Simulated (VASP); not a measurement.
# AlGaAs2 (R3m) in VASP: further runs

The runs below take AlGaAs2 through single point, with PBEsol.

Program: VASP 6.6.1. These are calculated values, not measurements. Logs are shortened: lines on timing, memory, paths and dates and some standing lists are left out, and cuts for length are marked.

## (1) The cell of the first run

It takes space group R3m (No. 160, trigonal). The conventional cell has a = 4.011 Å, b = 4.011 Å, c = 19.638 Å, α = 90.00°, β = 90.00°, γ = 120.00°. Within 3.2 Å of Al (site symmetry 3m) lie 4 As at 2.39 to 2.47 Å. Ga (site symmetry 3m) has 4 As at 2.45 to 2.46 Å within 3.2 Å. Within 3.2 Å of As (site symmetry 3m) lie 1 Al at 2.39 Å and 3 Ga at 2.46 Å. As (site symmetry 3m) has 1 Ga at 2.45 Å and 3 Al at 2.47 Å within 3.2 Å.

## (2) Single point, PBEsol (atoms displaced along a vibrational mode)

File INCAR:

```
PREC = Accurate
ENCUT = 500
EDIFF = 1E-6
ISMEAR = 0
SIGMA = 0.05
LREAL = False
LASPH = True
NELM = 120
ALGO = Normal
ISIF = 2
LWAVE = False
LCHARG = False
GGA = PS
NBANDS = 21
GGA_COMPAT = False
```

File KPOINTS:

```
Automatic mesh
0
Gamma
  12 12 12
```

File POSCAR:

```
AlGaAs2
1.0
    2.0056614335      1.1579691685      6.5458783057
   -2.0056614335      1.1579691685      6.5458783057
    0.0000000000     -2.3159383371      6.5458783057
Al Ga As
1 1 2
Direct
    1.0023050115      1.0023050115      1.0023050115
    0.5001072025      0.5001072025      0.5001072025
    0.1242562237      0.1242562237      0.1242562237
    0.6249602456      0.6249602456      0.6249602456
```

Potentials or basis: VASP PAW PBE potentials, release 64 (Al, Ga_d, As).

Launch:

```
> cat potpaw_PBE.64/Al/POTCAR potpaw_PBE.64/Ga_d/POTCAR potpaw_PBE.64/As/POTCAR > POTCAR
> mpirun -np 1 vasp_std > vasp.out
```

OUTCAR:

```text
PREC = Accurate
   ENCUT = 500
   EDIFF = 1E-6
   ISMEAR = 0
   LREAL = False
   LASPH = True
   NELM = 120
   ISIF = 2
   GGA = PS

 ion  position               nearest neighbor table
   1  0.002  0.002  0.002-   3 2.39   4 2.47   4 2.47   4 2.47
   2  0.500  0.500  0.500-   4 2.45   3 2.46   3 2.46   3 2.46
   3  0.124  0.124  0.124-   1 2.39   2 2.46   2 2.46   2 2.46
   4  0.625  0.625  0.625-   2 2.45   1 2.47   1 2.47   1 2.47

  LATTYP: Found a trigonal (rhomboedric) cell.
 ALAT       =     6.9434928656
 COS(alpha) =     0.8331257773

  Lattice vectors:

 A1 = (   2.0056614335,   1.1579691685,   6.5458783057)
 A2 = (  -2.0056614335,   1.1579691685,   6.5458783057)
 A3 = (   0.0000000000,  -2.3159383371,   6.5458783057)

Analysis of symmetry for initial positions (statically):
=====================================================================
 Subroutine PRICEL returns:
 Original cell was already a primitive cell.

 Routine SETGRP: Setting up the symmetry group for a
 trigonal (rhombohedral) supercell.

 Subroutine GETGRP returns: Found  6 space group operations
 (whereof  6 operations were pure point group operations)
 out of a pool of 12 trial point group operations.

The static configuration has the point symmetry C_3v.

Analysis of symmetry for dynamics (positions and initial velocities):
=====================================================================
 Subroutine PRICEL returns:
 Original cell was already a primitive cell.

 Routine SETGRP: Setting up the symmetry group for a
 trigonal (rhombohedral) supercell.

 Subroutine GETGRP returns: Found  6 space group operations
 (whereof  6 operations were pure point group operations)
 out of a pool of 12 trial point group operations.

The dynamic configuration has the point symmetry C_3v.

 Subroutine INISYM returns: Found  6 space group operations
 (whereof  6 operations are pure point group operations),
 and found     1 'primitive' translations

----------------------------------------------------------------------------------------

                                     Primitive cell

  volume of cell :      91.2166

  direct lattice vectors                    reciprocal lattice vectors
     2.005661433  1.157969168  6.545878306     0.249294318  0.143930142  0.050922629
    -2.005661433  1.157969168  6.545878306    -0.249294318  0.143930142  0.050922629
     0.000000000 -2.315938337  6.545878306     0.000000000 -0.287860284  0.050922629

  length of vectors
     6.943492866  6.943492866  6.943492866     0.292329706  0.292329706  0.292329706

  position of ions in fractional coordinates (direct lattice)
     0.002305011  0.002305011  0.002305011
     0.500107202  0.500107202  0.500107202
     0.124256224  0.124256224  0.124256224
     0.624960246  0.624960246  0.624960246

  ion indices of the primitive-cell ions
   primitive index   ion index
                 1           1
                 2           2
                 3           3
                 4           4

----------------------------------------------------------------------------------------

 KPOINTS: Automatic mesh

Automatic generation of k-mesh.
 Grid dimensions read from file:
 generate k-points for:   12   12   12

 Generating k-lattice:

  Cartesian coordinates                     Fractional coordinates (reciprocal lattice)
     0.020774527  0.011994178  0.004243552     0.083333333  0.000000000  0.000000000
    -0.020774527  0.011994178  0.004243552     0.000000000  0.083333333  0.000000000
     0.000000000 -0.023988357  0.004243552     0.000000000  0.000000000  0.083333333

  Length of vectors
     0.024360809  0.024360809  0.024360809

  Shift w.r.t. Gamma in fractional coordinates (k-lattice)
     0.000000000  0.000000000  0.000000000

 Subroutine IBZKPT returns following result:
 ===========================================

 Found    189 irreducible k-points:

 Following reciprocal coordinates:
            Coordinates               Weight
  0.000000  0.000000  0.000000      1.000000
  0.083333 -0.000000 -0.000000      6.000000
  0.166667 -0.000000 -0.000000      6.000000
  0.250000 -0.000000  0.000000      6.000000
  0.333333 -0.000000  0.000000      6.000000
  0.416667 -0.000000 -0.000000      6.000000
[... 16 lines left out ...]
  0.500000  0.166667 -0.000000     12.000000
 -0.416667  0.166667 -0.000000     12.000000
 [... further k-points ...]
   k-points           NKPTS =    189   k-points in BZ     NKDIM =    189   number of bands    NBANDS=     21
   number of dos      NEDOS =    301   number of ions     NIONS =      4
   total plane-waves  NPLWV = 157464
   dimension x,y,z NGX =    54 NGY =   54 NGZ =   54
   dimension x,y,z NGXF=   108 NGYF=  108 NGZF=  108
   ions per type =               1   1   2
   NGX,Y,Z   is equivalent  to a cutoff of  12.93, 12.93, 12.93 a.u.
   NGXF,Y,Z  is equivalent  to a cutoff of  25.86, 25.86, 25.86 a.u.
 SYSTEM =  unknown system
[... 87 lines left out ...]
     21      11.6477      0.00000

 k-point     3 :       0.1667   -0.0000   -0.0000
  band No.  band energies     occupation
      1     -10.9109      2.00000
      2     -10.8671      2.00000
      3     -10.8550      2.00000
      4     -10.7992      2.00000
      5     -10.7950      2.00000
      6      -8.2970      2.00000
[... 13 lines left out ...]
     20       9.2700      0.00000
     21      11.3671      0.00000

 k-point     4 :       0.2500   -0.0000    0.0000
  band No.  band energies     occupation
      1     -10.9185      2.00000
      2     -10.8677      2.00000
      3     -10.8488      2.00000
      4     -10.8025      2.00000
      5     -10.7939      2.00000
      6      -7.9744      2.00000
[... 13 lines left out ...]
     20      10.1708      0.00000
     21      10.8948      0.00000

 k-point     5 :       0.3333   -0.0000    0.0000
  band No.  band energies     occupation
      1     -10.9286      2.00000
      2     -10.8654      2.00000
      3     -10.8432      2.00000
      4     -10.8056      2.00000
      5     -10.7920      2.00000
      6      -7.5613      2.00000
[... 13 lines left out ...]
     20      10.9169      0.00000
     21      11.2074      0.00000

 k-point     6 :       0.4167   -0.0000   -0.0000
  band No.  band energies     occupation
      1     -10.9367      2.00000
      2     -10.8629      2.00000
      3     -10.8397      2.00000
      4     -10.8077      2.00000
      5     -10.7901      2.00000
      6      -7.1124      2.00000
[... 13 lines left out ...]
     20      10.5995      0.00000
     21      10.9832      0.00000

 k-point     7 :       0.5000   -0.0000    0.0000
  band No.  band energies     occupation
      1     -10.9397      2.00000
      2     -10.8618      2.00000
      3     -10.8385      2.00000
      4     -10.8084      2.00000
      5     -10.7893      2.00000
      6      -6.7762      2.00000
[... 13 lines left out ...]
     20      10.2078      0.00000
     21      10.8766      0.00000
[... 291 lines left out ...]
      1     -10.9150      2.00000
      2     -10.8683      2.00000
      3     -10.8510      2.00000
      4     -10.8010      2.00000
      5     -10.7946      2.00000
      6      -8.0709      2.00000
[... 13 lines left out ...]
     20       9.7925      0.00000
     21      10.6044      0.00000

 k-point    21 :       0.3333    0.1667   -0.0000
  band No.  band energies     occupation
      1     -10.9216      2.00000
      2     -10.8679      2.00000
      3     -10.8465      2.00000
      4     -10.8030      2.00000
      5     -10.7942      2.00000
      6      -7.7538      2.00000
[... 13 lines left out ...]
     20       9.4114      0.00000
     21      11.5422      0.00000

 k-point    22 :       0.4167    0.1667    0.0000
  band No.  band energies     occupation
      1     -10.9291      2.00000
      2     -10.8658      2.00000
      3     -10.8429      2.00000
      4     -10.8046      2.00000
      5     -10.7936      2.00000
      6      -7.3544      2.00000
[... 13 lines left out ...]
     20      10.3570      0.00000
     21      11.3738      0.00000

 k-point    23 :       0.5000    0.1667   -0.0000
  band No.  band energies     occupation
      1     -10.9350      2.00000
      2     -10.8635      2.00000
      3     -10.8409      2.00000
      4     -10.8055      2.00000
      5     -10.7930      2.00000
      6      -6.9281      2.00000
[... 13 lines left out ...]
     20      11.0423      0.00000
     21      11.4491      0.00000

 k-point    24 :      -0.4167    0.1667   -0.0000
  band No.  band energies     occupation
      1     -10.9370      2.00000
      2     -10.8627      2.00000
      3     -10.8403      2.00000
      4     -10.8058      2.00000
      5     -10.7927      2.00000
      6      -6.6945      2.00000
[... 13 lines left out ...]
     20      11.1258      0.00000
     21      12.1551      0.00000

 [... further k-points ...]

------------------------ aborting loop because EDIFF is reached ----------------------------------------

  FORCE on cell =-STRESS in cart. coord.  units (eV):
  Direction    XX          YY          ZZ          XY          YZ          ZX
  --------------------------------------------------------------------------------------
  -------------------------------------------------------------------------------------
  Total       -0.2647960     -0.2647960      0.7569466      0.0000000     -0.0000000     -0.0000000
  in kB       -4.6510204     -4.6510204     13.2954196      0.0000000     -0.0000000     -0.0000000
  external PRESSURE =       1.3311262 kB  Pullay stress =       0.0000000 kB

 VOLUME and BASIS-vectors are now :
 -----------------------------------------------------------------------------
  energy-cutoff  :      500.00
  volume of cell :       91.22
      direct lattice vectors                 reciprocal lattice vectors
     2.005661433  1.157969168  6.545878306     0.249294318  0.143930142  0.050922629
    -2.005661433  1.157969168  6.545878306    -0.249294318  0.143930142  0.050922629
     0.000000000 -2.315938337  6.545878306     0.000000000 -0.287860284  0.050922629

 POSITION                                       TOTAL-FORCE (eV/Angst)
 -----------------------------------------------------------------------------------
      0.00000     -0.00000      0.04526         0.000000      0.000000     -0.714767
      0.00000     -0.00000      9.82092         0.000000     -0.000000      0.019497
      0.00000     -0.00000      2.44010         0.000000     -0.000000      0.511058
      0.00000     -0.00000     12.27274         0.000000     -0.000000      0.184211
 -----------------------------------------------------------------------------------
    total drift:                                0.000000      0.000000      0.000161

  FREE ENERGIE OF THE ION-ELECTRON SYSTEM (eV)
  ---------------------------------------------------
  free  energy   TOTEN  =       -19.1240563007 eV

  energy  without entropy=      -19.1240563007  energy(sigma->0) =      -19.12405630
```

It took 19 min on 1 thread of Oxide Virtual Turin-like, shared host; peak memory 0.63 GiB.

What came out:

| Property | Result |
| --- | --- |
| Free energy | -19.1241 eV |
| Pressure | 0.1 GPa |
| Largest force | 0.715 eV/Å |
| Band gap on the k mesh | 0.74 eV |

Forces in eV/Å, atoms in the order of the input:
```
Al   0.000  0.000 -0.715
Ga   0.000  0.000  0.019
As   0.000  0.000  0.511
As   0.000  0.000  0.184
```

Stress tensor (GPa, compression positive):
```
-0.47  0.00  0.00
 0.00 -0.47  0.00
 0.00  0.00  1.33
```

Levels at points of the mesh, in eV from the valence-band top:
| k point | band 11 | band 12 | band 13 | band 14 | band 15 | band 16 |
| --- | --- | --- | --- | --- | --- | --- |
| (0.00, 0.00, 0.00) | -0.18 | 0.00 | 0.00 | 0.74 | 1.91 | 3.88 |
| (0.50, 0.00, 0.00) | -3.02 | -1.93 | -1.73 | 2.24 | 2.34 | 4.73 |
| (0.50, 0.50, 0.00) | -2.44 | -1.10 | -0.95 | 1.08 | 1.36 | 2.14 |
| (0.50, 0.50, 0.50) | -0.64 | -0.54 | -0.54 | 1.52 | 2.37 | 4.59 |

Caveat: the cell differs from its parent crystal (atoms displaced along a vibrational mode); semilocal functionals underestimate gaps, and a narrow one can read as zero; the PAW data sets were made with another functional, which shifts forces and pressure a little.

## (3) Single point, PBEsol (atoms displaced along a vibrational mode)

File INCAR:

```
SYSTEM = AlGaAs2
  ALGO = Normal
  EDIFF = 1E-6
  ENCUT = 500
  GGA = PS
  GGA_COMPAT = .FALSE.
  ISIF = 2
  ISMEAR = 0
  LASPH = .TRUE.
  LCHARG = .FALSE.
  LREAL = .FALSE.
  LWAVE = .FALSE.
  NBANDS = 21
  NELM = 120
  PREC = Accurate
  SIGMA = 0.05
```

File KPOINTS:

```
k-points
0
G
  12 12 12
  0 0 0
```

File POSCAR:

```
AlGaAs2
1.0
    2.0056614335      1.1579691685      6.5458783057
   -2.0056614335      1.1579691685      6.5458783057
    0.0000000000     -2.3159383371      6.5458783057
Al Ga As
1 1 2
Direct
    1.0099434058      1.0099434058      1.0099434058
    0.5000419600      0.5000419600      0.5000419600
    0.1224921750      0.1224921750      0.1224921750
    0.6240341925      0.6240341925      0.6240341925
```

Potentials or basis: VASP PAW PBE potentials, release 64 (Al, Ga_d, As).

Launch:

```
> cat potpaw_PBE.64/Al/POTCAR potpaw_PBE.64/Ga_d/POTCAR potpaw_PBE.64/As/POTCAR > POTCAR
> mpirun -np 1 vasp_std > vasp.out
```

Run time: 21 min. Hardware: 1 thread of Oxide Virtual Turin-like, shared host; peak memory 0.62 GiB.

The run converged. Its results:

```yaml
Free_energy: -18.7466 eV
Pressure: 1.3 GPa
Largest_force: 3.751 eV/Å
Band_gap_on_the_k_mesh: 0.38 eV
```

Forces in eV/Å, atoms in the order of the input:
```
Al   0.000  0.000 -3.751
Ga   0.000  0.000  0.080
As   0.000  0.000  2.716
As   0.000  0.000  0.956
```

Stress tensor (GPa, compression positive):
```
-1.79  0.00  0.00
 0.00 -1.79  0.00
 0.00  0.00  7.48
```

Levels at points of the mesh, in eV from the valence-band top:
| k point | band 11 | band 12 | band 13 | band 14 | band 15 | band 16 |
| --- | --- | --- | --- | --- | --- | --- |
| (0.00, 0.00, 0.00) | -0.76 | 0.00 | 0.00 | 0.38 | 1.95 | 3.47 |
| (0.50, 0.00, 0.00) | -3.45 | -2.37 | -1.56 | 1.91 | 2.42 | 4.31 |
| (0.50, 0.50, 0.00) | -2.71 | -1.54 | -0.90 | 0.54 | 1.13 | 2.10 |
| (0.50, 0.50, 0.50) | -1.06 | -0.44 | -0.44 | 1.21 | 2.53 | 4.25 |

Caveat: the cell differs from its parent crystal (atoms displaced along a vibrational mode); the stress differs along the axes, from -2 to 7 GPa; semilocal functionals underestimate gaps, and a narrow one can read as zero; the PAW data sets were made with another functional, which shifts forces and pressure a little. A k mesh can miss the band edges.

## (4) Single point, PBEsol (atoms displaced along a vibrational mode)

File INCAR:

```
SYSTEM = AlGaAs2
ALGO = Normal ; EDIFF = 1E-6
ENCUT = 500 ; GGA = PS
GGA_COMPAT = .FALSE. ; ISIF = 2
ISMEAR = 0 ; LASPH = .TRUE.
LCHARG = .FALSE. ; LREAL = .FALSE.
LWAVE = .FALSE. ; NBANDS = 21
NELM = 120 ; PREC = Accurate
SIGMA = 0.05
```

KPOINTS is that of step 3.

File POSCAR:

```
AlGaAs2
1.0
    2.0056614335      1.1579691685      6.5458783057
   -2.0056614335      1.1579691685      6.5458783057
    0.0000000000     -2.3159383371      6.5458783057
Al Ga As
1 1 2
Direct
    0.9921204856      0.9921204856      0.9921204856
    0.5001941925      0.5001941925      0.5001941925
    0.1266082888      0.1266082888      0.1266082888
    0.6261949832      0.6261949832      0.6261949832
```

Launch:

```
> cat potpaw_PBE.64/Al/POTCAR potpaw_PBE.64/Ga_d/POTCAR potpaw_PBE.64/As/POTCAR > POTCAR
> mpirun -np 1 vasp_std > vasp.out
```

Run time: 14 min. Hardware: 1 thread of Oxide Virtual Turin-like, shared host; peak memory 0.62 GiB.

The run converged. Its results:

* Free energy: -19.0060 eV
* Pressure: 0.5 GPa
* Largest force: 1.426 eV/Å
* Band gap on the k mesh: 0.63 eV

Forces in eV/Å, atoms in the order of the input:
```
Al   0.000  0.000  1.426
Ga   0.000  0.000 -0.031
As   0.000  0.000 -0.839
As   0.000  0.000 -0.557
```

Stress tensor (GPa, compression positive):
```
 1.72  0.00  0.00
 0.00  1.72  0.00
 0.00  0.00 -1.93
```

Levels at points of the mesh, in eV from the valence-band top:
| k point | band 9 | band 10 | band 11 | band 12 | band 13 | band 14 | band 15 | band 16 | band 17 | band 18 |
| --- | --- | --- | --- | --- | --- | --- | --- | --- | --- | --- |
| (0.00, 0.00, 0.00) | -1.54 | -1.54 | -0.31 | -0.31 | 0.00 | 0.63 | 1.27 | 3.56 | 3.69 | 3.69 |
| (0.50, 0.00, 0.00) | -5.87 | -3.22 | -2.88 | -2.54 | -1.96 | 1.57 | 2.17 | 4.45 | 4.63 | 5.88 |
| (0.50, 0.50, 0.00) | -6.26 | -2.88 | -2.63 | -1.41 | -1.02 | 0.96 | 1.15 | 1.65 | 4.12 | 4.60 |
| (0.50, 0.50, 0.50) | -3.48 | -1.42 | -1.42 | -0.58 | -0.58 | 1.23 | 1.73 | 4.07 | 4.07 | 4.53 |

Caveat: the cell differs from its parent crystal (atoms displaced along a vibrational mode); semilocal functionals underestimate gaps, and a narrow one can read as zero; the PAW data sets were made with another functional, which shifts forces and pressure a little. A k mesh can miss the band edges.

## (5) The runs side by side

```tsv
cell	gap on the mesh (eV)	pressure (GPa)	largest force (eV/Å)
as given, atomic positions A	0.74	0.1	0.71
as given, atomic positions B	0.38	1.3	3.75
as given, atomic positions C	0.63	0.5	1.43
```

Alike in all rows: task single point; level PBEsol; potentials or basis VASP PAW PBE potentials, release 64 (Al, Ga_d, As); no spin polarisation; k mesh 12 × 12 × 12; cutoff (eV) 500; smearing gaussian 0.05 eV.

Caveats: semilocal functionals underestimate gaps, and a narrow one can read as zero; the PAW data sets were made with another functional, which shifts forces and pressure a little; the stress differs along the axes, from -2 to 7 GPa (at least some runs).

Total energies depend on the potentials used, so only differences within one code and one set of settings carry meaning.
